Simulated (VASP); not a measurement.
Input of a VASP 6.6.1 run:

File INCAR:

```
PREC = Accurate ; ENCUT = 500
EDIFF = 1E-6 ; ISMEAR = 0
SIGMA = 0.2 ; LREAL = F
LASPH = T ; NELM = 120
ALGO = Normal ; ISIF = 2
LWAVE = F ; LCHARG = F
GGA = PE ; NBANDS = 38
GGA_COMPAT = F
```

The input KPOINTS:

```
Automatic mesh
0
Gamma
  4 4 3
```

POSCAR

```
AlMoW3
1.0
    4.4375755565      0.0000000000      0.0000000000
    0.0000000000      4.4375755565      0.0000000000
    0.0000000000      0.0000000000      5.2875396563
Al Mo W
1 1 3
Direct
    0.0000000000      0.0000000000      0.0659713346
    0.5000000000      0.5000000000      0.5070417684
    0.5000000000      0.0000000000      0.7849695744
    0.0000000000      0.5000000000      0.7849695744
    0.0000000000      0.0000000000      0.5470477281
```

Potentials or basis: VASP PAW PBE potentials, release 64 (Al, Mo_sv, W_sv).

Launch:

```sh
$ cat potpaw_PBE.64/Al/POTCAR potpaw_PBE.64/Mo_sv/POTCAR potpaw_PBE.64/W_sv/POTCAR > POTCAR
$ mpirun -np 1 vasp_std > vasp.out
```

Estimate the pressure.

0.4 GPa.

Estimate the largest force.

0.042 eV/Å.

Forces on the atoms (eV/Å):
```
Al   0.000  0.000  0.011
Mo   0.000  0.000 -0.005
W    0.000  0.000  0.018
W    0.000  0.000  0.018
W    0.000  0.000 -0.042
```

Caveat: the k points lie up to 0.40 Å⁻¹ apart, too coarse for converged energies and pressures of a metal.

Run time: the PBE single point behind this (5 atoms in its input) took 45 s (wall time) on one MPI rank of AMD EPYC (Zen 3). The host was shared with other jobs, which can slow a run.
